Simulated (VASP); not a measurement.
# InP (F-43m) in VASP: vibrations by perturbation theory with LDA

Aim: the vibrations by perturbation theory of InP with LDA.

Program: VASP 6.6.1. These are calculated values, not measurements. Logs are shortened: lines on timing, memory, paths and dates and some standing lists are left out, and cuts for length are marked.

**1. The cell of the first run**

The structure is cubic, space group F-43m (No. 216). Conventional cell: a = 5.919 Å, b = 5.919 Å, c = 5.919 Å, α = 90.00°, β = 90.00°, γ = 90.00°. Within 3.4 Å of In (site symmetry -43m) lie 4 P at 2.56 Å. P (site symmetry -43m) has 4 In at 2.56 Å within 3.4 Å.

**2. Vibrations by perturbation theory, LDA**

File INCAR:

```
PREC = Accurate
ENCUT = 500
EDIFF = 1E-8
ISMEAR = 1
SIGMA = 0.048
LREAL = F
LASPH = T
NELM = 120
ALGO = Normal
ISIF = 2
LWAVE = F
LCHARG = F
NBANDS = 16
IBRION = 8
NSW = 1
GGA_COMPAT = F
```

File KPOINTS:

```
regular mesh
0
Gamma
  7 7 7
```

File POSCAR:

```
InP
1.0
    0.0000000000      2.9595167386      2.9595167386
    2.9595167386      0.0000000000      2.9595167386
    2.9595167386      2.9595167386      0.0000000000
In P
1 1
Direct
    0.0000000000      0.0000000000      0.0000000000
    0.2500000000      0.2500000000      0.2500000000
```

Potentials or basis: VASP PAW LDA potentials, release 64 (In_d, P).

Command:

```sh
> cat potpaw_LDA.64/In_d/POTCAR potpaw_LDA.64/P/POTCAR > POTCAR
> mpirun -np 1 vasp_std > vasp.out
```

OUTCAR:

```text
PREC = Accurate
   ENCUT = 500
   EDIFF = 1E-8
   ISMEAR = 1
   LREAL = F
   LASPH = T
   NELM = 120
   ISIF = 2
   IBRION = 8
   NSW = 1

 ion  position               nearest neighbor table
   1  0.000  0.000  0.000-   2 2.56   2 2.56   2 2.56   2 2.56
   2  0.250  0.250  0.250-   1 2.56   1 2.56   1 2.56   1 2.56

  LATTYP: Found a face centered cubic cell.
 ALAT       =     5.9190334772

  Lattice vectors:

 A1 = (   0.0000000000,   2.9595167386,   2.9595167386)
 A2 = (   2.9595167386,   0.0000000000,   2.9595167386)
 A3 = (   2.9595167386,   2.9595167386,   0.0000000000)

Analysis of symmetry for initial positions (statically):
=====================================================================
 Subroutine PRICEL returns:
 Original cell was already a primitive cell.

 Routine SETGRP: Setting up the symmetry group for a
 face centered cubic supercell.

 Subroutine GETGRP returns: Found 24 space group operations
 (whereof 24 operations were pure point group operations)
 out of a pool of 48 trial point group operations.

The static configuration has the point symmetry T_d .

Analysis of symmetry for dynamics (positions and initial velocities):
=====================================================================
 Subroutine PRICEL returns:
 Original cell was already a primitive cell.

 Routine SETGRP: Setting up the symmetry group for a
 face centered cubic supercell.

 Subroutine GETGRP returns: Found 24 space group operations
 (whereof 24 operations were pure point group operations)
 out of a pool of 48 trial point group operations.

The dynamic configuration has the point symmetry T_d .

 Subroutine INISYM returns: Found 24 space group operations
 (whereof 24 operations are pure point group operations),
 and found     1 'primitive' translations

----------------------------------------------------------------------------------------

                                     Primitive cell

  volume of cell :      51.8433

  direct lattice vectors                    reciprocal lattice vectors
     0.000000000  2.959516739  2.959516739    -0.168946502  0.168946502  0.168946502
     2.959516739  0.000000000  2.959516739     0.168946502 -0.168946502  0.168946502
     2.959516739  2.959516739  0.000000000     0.168946502  0.168946502 -0.168946502

  length of vectors
     4.185388710  4.185388710  4.185388710     0.292623925  0.292623925  0.292623925

  position of ions in fractional coordinates (direct lattice)
     0.000000000  0.000000000  0.000000000
     0.250000000  0.250000000  0.250000000

  ion indices of the primitive-cell ions
   primitive index   ion index
                 1           1
                 2           2

----------------------------------------------------------------------------------------

 KPOINTS: regular mesh

Automatic generation of k-mesh.
 Grid dimensions read from file:
 generate k-points for:    7    7    7

 Generating k-lattice:

  Cartesian coordinates                     Fractional coordinates (reciprocal lattice)
    -0.024135215  0.024135215  0.024135215     0.142857143  0.000000000  0.000000000
     0.024135215 -0.024135215  0.024135215     0.000000000  0.142857143  0.000000000
     0.024135215  0.024135215 -0.024135215     0.000000000  0.000000000  0.142857143

  Length of vectors
     0.041803418  0.041803418  0.041803418

  Shift w.r.t. Gamma in fractional coordinates (k-lattice)
     0.000000000  0.000000000  0.000000000

 Subroutine IBZKPT returns following result:
 ===========================================

 Found     20 irreducible k-points:

 Following reciprocal coordinates:
            Coordinates               Weight
  0.000000  0.000000  0.000000      1.000000
  0.142857  0.000000  0.000000      8.000000
  0.285714  0.000000  0.000000      8.000000
  0.428571  0.000000  0.000000      8.000000
  0.142857  0.142857  0.000000      6.000000
  0.285714  0.142857  0.000000     24.000000
[... 12 lines left out ...]
 -0.428571  0.428571  0.142857     24.000000
 -0.285714  0.428571  0.142857     24.000000
   k-points           NKPTS =     20   k-points in BZ     NKDIM =     20   number of bands    NBANDS=     16
   number of dos      NEDOS =    301   number of ions     NIONS =      2
   total plane-waves  NPLWV =  32768
   dimension x,y,z NGX =    32 NGY =   32 NGZ =   32
   dimension x,y,z NGXF=    64 NGYF=   64 NGZF=   64
   ions per type =               1   1
   NGX,Y,Z   is equivalent  to a cutoff of  12.71, 12.71, 12.71 a.u.
   NGXF,Y,Z  is equivalent  to a cutoff of  25.42, 25.42, 25.42 a.u.
 SYSTEM =  unknown system
   PREC   = accura    normal or accurate (medium, high low for compatibility)
   ISTART =      0    job   : 0-new  1-cont  2-samecut
   ICHARG =      2    charge: 1-file 2-atom 10-const
   ISPIN  =      1    spin polarized calculation?
   LNONCOLLINEAR =      F non collinear calculations
   LSORBIT =      F    spin-orbit coupling
   LASPH  =      T    aspherical Exc in radial PAW
   ENCUT  =  500.0 eV  36.75 Ry    6.06 a.u.   7.63  7.63  7.63*2*pi/ulx,y,z
   NELM   =    120;   NELMIN=  2; NELMDL= -5     # of ELM steps
   EDIFF  = 0.1E-07   stopping-criterion for ELM
   LREAL  =      F    real-space projection
   EDIFFG = 0.1E-06   stopping-criterion for IOM
   NSW    =      1    number of steps for IOM
   IBRION =      8    ionic relax: 0-MD 1-quasi-New 2-CG
   NFREE  =      0    steps in history (QN), initial steepest desc. (CG)
   ISIF   =      2    stress and relaxation
   ISYM   =      2    0-nonsym 1-usesym 2-fastsym
   POTIM  = 0.5000    time-step for ionic-motion
   TEBEG  =    0.0;   TEEND  =   0.0 temperature during run
   PSTRESS=    0.0 pullay stress
   NELECT =      18.0000    total number of electrons
   NUPDOWN=      -1.0000    fix difference up-down
   EMIN   =  10.00;   EMAX   =-10.00  energy-range for DOS
   EFERMI =   0.00;   METHOD = LEGACY
   ISMEAR =     1;   SIGMA  =   0.05  broadening in eV -4-tet -1-fermi 0-gaus
   EFERMI_NEDOS =   21; number of points for ismear=-14 and -15
   IALGO  =     38    algorithm
   IMIX   =      4    mixing-type and parameters
     AMIX     =   0.40;   BMIX     =  1.00
     AMIX_MAG =   1.60;   BMIX_MAG =  1.00
  volume/ion in A,a.u.               =      25.92       174.93
  Fermi-wavevector in a.u.,A,eV,Ry     =   1.150628  2.174371 18.013357  1.323944
  Thomas-Fermi vector in A             =   2.287291
   LORBIT       =      0    0 simple, 1 ext, 2 COOP (PROOUT), +10 PAW based schemes
   GGA     = CA    functional components
   LHFCALC =     F    Hartree Fock is set to
   AEXX    =    0.0000 exact exchange contribution
   IVDW    =     0    specifies the selected vdW correction
   LEPSILON=     F    determine dielectric tensor
   LRPA    =     F    only Hartree local field effects (RPA)
 non-spin polarized calculation
 Methfessel and Paxton  Order N= 1 SIGMA  =   0.05
  energy-cutoff  :      500.00
  volume of cell :       51.84
 maximum number of plane-waves:      1363
   NGX = 15   NGY = 15   NGZ = 15

--------------------------------------- Ionic step        1  -------------------------------------------

 number of electron      18.0000008 magnetization

 Free energy of the ion-electron system (eV)
  ---------------------------------------------------
  ext. energy  EPLUGINS =         0.00000000
  ---------------------------------------------------
  free energy    TOTEN  =        -9.64619027 eV

  energy without entropy =       -9.64621461  energy(sigma->0) =       -9.64619838

 E-fermi :   4.7308     XC(G=0):  -9.4836

 val. band max:        4.6903742896   @ k =   0.0000   0.0000   0.0000
 cond. band min:       5.0392052953   @ k =   0.0000   0.0000   0.0000
 fundamental gap:      0.3488310056
 Fermi energy:         4.7307844577

 k-point     1 :       0.0000    0.0000    0.0000
  band No.  band energies     occupation
      1      -9.4406      2.00000
      2      -9.4406      2.00000
      3      -9.4406      2.00000
      4      -9.3000      2.00000
      5      -9.3000      2.00000
      6      -6.6561      2.00000
[... 359 lines left out ...]
      5      -9.2861      2.00000
      6      -4.3606      2.00000
[... 8 lines left out ...]
     15      15.0639      0.00000
     16      16.8941      0.00000

------------------------ aborting loop because EDIFF is reached ----------------------------------------

  FORCE on cell =-STRESS in cart. coord.  units (eV):
  Direction    XX          YY          ZZ          XY          YZ          ZX
  --------------------------------------------------------------------------------------
  -------------------------------------------------------------------------------------
  Total       -0.9718171     -0.9718171     -0.9718171      0.0000000      0.0000000     -0.0000000
  in kB      -30.0332756    -30.0332756    -30.0332756      0.0000000      0.0000000     -0.0000000
  external PRESSURE =     -30.0332756 kB  Pullay stress =       0.0000000 kB

 VOLUME and BASIS-vectors are now :
 -----------------------------------------------------------------------------
  energy-cutoff  :      500.00
  volume of cell :       51.84
      direct lattice vectors                 reciprocal lattice vectors
     0.000000000  2.959516739  2.959516739    -0.168946502  0.168946502  0.168946502
     2.959516739  0.000000000  2.959516739     0.168946502 -0.168946502  0.168946502
     2.959516739  2.959516739  0.000000000     0.168946502  0.168946502 -0.168946502

 POSITION                                       TOTAL-FORCE (eV/Angst)
 -----------------------------------------------------------------------------------
      0.00000      0.00000      0.00000        -0.000000      0.000000     -0.000000
      1.47976      1.47976      1.47976         0.000000     -0.000000      0.000000
 -----------------------------------------------------------------------------------
    total drift:                               -0.000000     -0.000000     -0.000000

  FREE ENERGIE OF THE ION-ELECTRON SYSTEM (eV)
  ---------------------------------------------------
  free  energy   TOTEN  =        -9.6461902673 eV

  energy  without entropy=       -9.6462146084  energy(sigma->0) =       -9.64619838

[... ionic steps 2 to 3 ...]

--------------------------------------- Ionic step        4  -------------------------------------------

------------------------ aborting loop because EDIFF is reached ----------------------------------------

[... ionic steps 5 to 6 ...]

--------------------------------------- Ionic step        7  -------------------------------------------

 Free energy of the ion-electron system (eV)
  ---------------------------------------------------
  ---------------------------------------------------
  free energy    TOTEN  =        -0.04899976 eV

  energy without entropy =       -0.04899974

------------------------ aborting loop because EDIFF is reached ----------------------------------------

 INTERNAL STRAIN TENSOR  FOR ION    2  DIRECTION 1   (eV/Angst):
 -----------------------------------------------------------------------------
    -0.06509  0.00000  0.00000
     0.00000  0.03414 -6.32784
     0.00000 -6.32784  0.03414

 INTERNAL STRAIN TENSOR FOR ION    2 for displacements in x,y,z  (eV/Angst):
          X           Y           Z          XY          YZ          ZX
  --------------------------------------------------------------------------------
  x    -0.00000     0.00000     0.00000     0.00000    -6.32784     0.00000
  y     0.00000    -0.00000     0.00000     0.00000     0.00000    -6.32784
  z     0.00000     0.00000    -0.00000    -6.32784     0.00000     0.00000

 SECOND DERIVATIVES (NOT SYMMETRIZED)
 ------------------------------------
               1X          1Y          1Z          2X          2Y          2Z
  1X    -7.188551    0.000000    0.000000    7.188551    0.000000    0.000000
  1Y     0.000000   -7.188551    0.000000    0.000000    7.188551    0.000000
  1Z     0.000000    0.000000   -7.188551    0.000000    0.000000    7.188551
  2X     7.167258    0.000000    0.000000   -7.167258    0.000000    0.000000
  2Y     0.000000    7.167258    0.000000    0.000000   -7.167258    0.000000
  2Z     0.000000    0.000000    7.167258    0.000000    0.000000   -7.167258

 Eigenvectors and eigenvalues of the dynamical matrix
 ----------------------------------------------------

   1 f  =    8.476699 THz    53.260668 2PiTHz  282.752230 cm-1    35.056793 meV
             X         Y         Z           dx          dy          dz
      0.000000  0.000000  0.000000     0.000000    0.461462    0.000000
      1.479758  1.479758  1.479758     0.000000   -0.887160    0.000000
[... 21 lines left out ...]
   6 f/i=    0.005147 THz     0.032342 2PiTHz    0.171698 cm-1     0.021288 meV
             X         Y         Z           dx          dy          dz
      0.000000  0.000000  0.000000     0.000000    0.000000    0.887160
      1.479758  1.479758  1.479758     0.000000    0.000000    0.461462

--------------------------------------------------------------------------------------------------------

 ELASTIC MODULI CONTR FROM IONIC RELAXATION (kBar)
 Direction    XX          YY          ZZ          XY          YZ          ZX
 --------------------------------------------------------------------------------
 XX          -0.0000      0.0000      0.0000      0.0000     -0.0000      0.0000
 YY           0.0000     -0.0000     -0.0000      0.0000      0.0000     -0.0000
 ZZ           0.0000     -0.0000     -0.0000     -0.0000      0.0000      0.0000
 XY           0.0000      0.0000     -0.0000   -169.4963      0.0000      0.0000
 YZ          -0.0000      0.0000      0.0000      0.0000   -169.4963      0.0000
 ZX           0.0000     -0.0000      0.0000      0.0000      0.0000   -169.4963
 --------------------------------------------------------------------------------
```

Run time: 2.1 min. Hardware: 1 thread of Intel Xeon 8481C, shared host; peak memory 0.27 GiB.

Results:

| Quantity | Value |
| --- | --- |
| Highest phonon frequency at Γ, LO-TO splitting left out | 283 cm⁻¹ |

Phonon frequencies in cm⁻¹ (negative: imaginary):
```csv
q point,frequencies
"(0.000, 0.000, 0.000)",0 0 0 283 283 283
```

Caveat: the cell stands under pressure or tension, which shifts response properties; spin-orbit coupling is left out, which moves the levels of the heavy elements.
